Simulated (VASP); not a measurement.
Write the native input for VASP 6.6.1 that does the following.

```
Task                   : single point
Functional             : r2SCAN
Dispersion             : D3(BJ)
Potentials or basis    : VASP PAW PBE potentials, release 64 (Fe, O)
Cutoff                 : 660 eV
k mesh                 : 7 × 7 × 7, shifted
Occupations            : fermi-dirac, width 0.3 eV
Spin                   : collinear spin, ferromagnetic start
Starting moments       : [2.4, 0.0] μB
Hubbard terms          : Fe d U = 5.0 eV
Dipole correction      : no
Further INCAR settings : ALGO = Normal; EDIFF = 1e-06; NBANDS = 18; ISYM = 0
```

Crystal: FeO.

```
CELL_PARAMETERS angstrom
0.00000 2.15540 2.15540
2.15540 0.00000 2.15540
2.15540 2.15540 0.00000
ATOMIC_POSITIONS crystal
Fe 0.00000 0.00000 0.00000
O 0.50000 0.50000 0.50000
```

The input as run:

POSCAR

```
FeO
1.0
    0.0000000000      2.1554000000      2.1554000000
    2.1554000000      0.0000000000      2.1554000000
    2.1554000000      2.1554000000      0.0000000000
Fe O
1 1
Direct
    0.0000000000      0.0000000000      0.0000000000
    0.5000000000      0.5000000000      0.5000000000
```

INCAR.step1

```
SYSTEM = FeO
PREC = Accurate
ENCUT = 660
ISMEAR = -1
SIGMA = 0.3
LREAL = .FALSE.
LASPH = .TRUE.
NELM = 200
ISPIN = 2
MAGMOM = 2.4 0
LMAXMIX = 4
LDAU = .TRUE.
LDAUTYPE = 2
LDAUL = 2 -1
LDAUU = 5 0
LDAUJ = 0 0
NBANDS = 18
ISYM = 0
GGA = PE
ALGO = Normal
EDIFF = 1E-5
LWAVE = .TRUE.
LCHARG = .FALSE.
GGA_COMPAT = .FALSE.
```

INCAR.step2

```
SYSTEM = FeO
PREC = Accurate
ENCUT = 660
EDIFF = 1E-6
ISMEAR = -1
SIGMA = 0.3
LREAL = .FALSE.
LASPH = .TRUE.
NELM = 200
ALGO = Normal
ISIF = 2
LWAVE = .FALSE.
LCHARG = .FALSE.
ISPIN = 2
MAGMOM = 2.4 0
LORBIT = 11
LMAXMIX = 4
LDAU = .TRUE.
LDAUTYPE = 2
LDAUL = 2 -1
LDAUU = 5 0
LDAUJ = 0 0
LDAUPRINT = 1
METAGGA = R2SCAN
LMIXTAU = .TRUE.
IVDW = 12
VDW_S6 = 1.0
VDW_S8 = 0.78981345
VDW_A1 = 0.49484001
VDW_A2 = 5.73083694
NBANDS = 18
ISYM = 0
ISTART = 1
GGA_COMPAT = .FALSE.
```

KPOINTS

```
Automatic mesh
0
Gamma
  7 7 7
  0.5 0.5 0.5
```

Potentials or basis: VASP PAW PBE potentials, release 64 (Fe, O).

Launch:

```console
$ cat potpaw_PBE.64/Fe/POTCAR potpaw_PBE.64/O/POTCAR > POTCAR
$ cp INCAR.step1 INCAR
$ mpirun -np 1 vasp_std > vasp.out
$ cp INCAR.step2 INCAR
$ mpirun -np 1 vasp_std > vasp.out
```

Results of the run:

- Pressure: -5.7 GPa
- Band gap on the k mesh: zero (filled and empty bands overlap)
- Net moment: 4.01 μB per cell
- Site moments: Fe +3.90; O +0.17 μB
- Valence electrons inside the program's atomic spheres: Fe 6.72; O 5.06
- Dispersion energy per atom: -0.094 eV

Caveat: the k points lie up to 0.36 Å⁻¹ apart, too coarse for converged energies and pressures of a metal; three body term missing; so wide a smearing shifts energies and pressures; the PAW data sets were made with another functional, which shifts forces and pressure a little; a cell with one magnetic atom can't hold antiferromagnetic order, which such compounds often take.

Run time: 72 min on 1 thread of Oxide Virtual Turin-like Processor, on a shared host, peak memory 0.59 GiB.
